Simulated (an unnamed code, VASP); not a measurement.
Ta4H3 in VASP and in the unnamed code

```
Ta H
1.0
     6.65402    0.00000    0.00000
     0.00000    6.65402    0.00000
     0.00000    0.00000    2.95295
Ta H
4 3
Cartesian
  4.6816 0.0000 0.0000
  1.9725 0.0000 0.0000
  0.0000 1.9725 0.0000
  0.0000 4.6816 0.0000
  0.0000 0.0000 1.9848
  0.0000 0.0000 0.9681
  0.0000 0.0000 0.0000
```

Alike in both runs: functional PBE; k mesh 3 × 3 × 5; occupations gaussian, width 0.2 eV; no spin polarisation.

The unnamed code relaxed the structure, and its values are those at the end. VASP's run is a single point on that final structure, the one shown.

|  | VASP | unnamed code |
| --- | --- | --- |
| version | VASP 6.6.1 | unnamed code |
| potentials or method | VASP PAW PBE potentials, release 64 (Ta_pv, H) | scalar-relativistic, plane waves, PAW |
| plane-wave cutoff (eV) | 500 | 420 |
| valence electrons in the cell | 47 | 55 |

The unnamed code gave:

```
gap on the k mesh at the Fermi level (eV) : none
pressure (GPa)                            : 0.0
rms of the force components (eV/Å)        : 0.000
```

Estimate VASP's values.

gap on the k mesh at the Fermi level (eV): none; pressure (GPa): 0.0; rms of the force components (eV/Å): 0.004.

A gap of «none» marks a metal or a gap that the smearing closes. VASP's potentials hold 47 valence electrons a cell and the unnamed code's 55, so a difference there can come from the potentials and not from the codes.

The k mesh is coarse, so the values compare programs but aren't converged. Neither program's run includes spin-orbit coupling.

How long it took:

|  | VASP | unnamed code |
| --- | --- | --- |
| wall time | not given | 30 s |
| run on | 1 core | 1 thread |
| processor | Intel Xeon 8259CL | Intel Xeon Platinum 8488C (Sapphire Rapids) |
| launch command | `mpirun -np 1 vasp_std > vasp.out` | `dft run input.yaml --threads 1 --pin off --max-ram 2560MiB --backend cpu --events-out ev --progress --plain --runs-dir out` |

Each time is that of a single run on a host shared with other jobs, which can slow it. The unnamed code's time covers its whole relaxation, of 11 steps. The unnamed code was a development build.
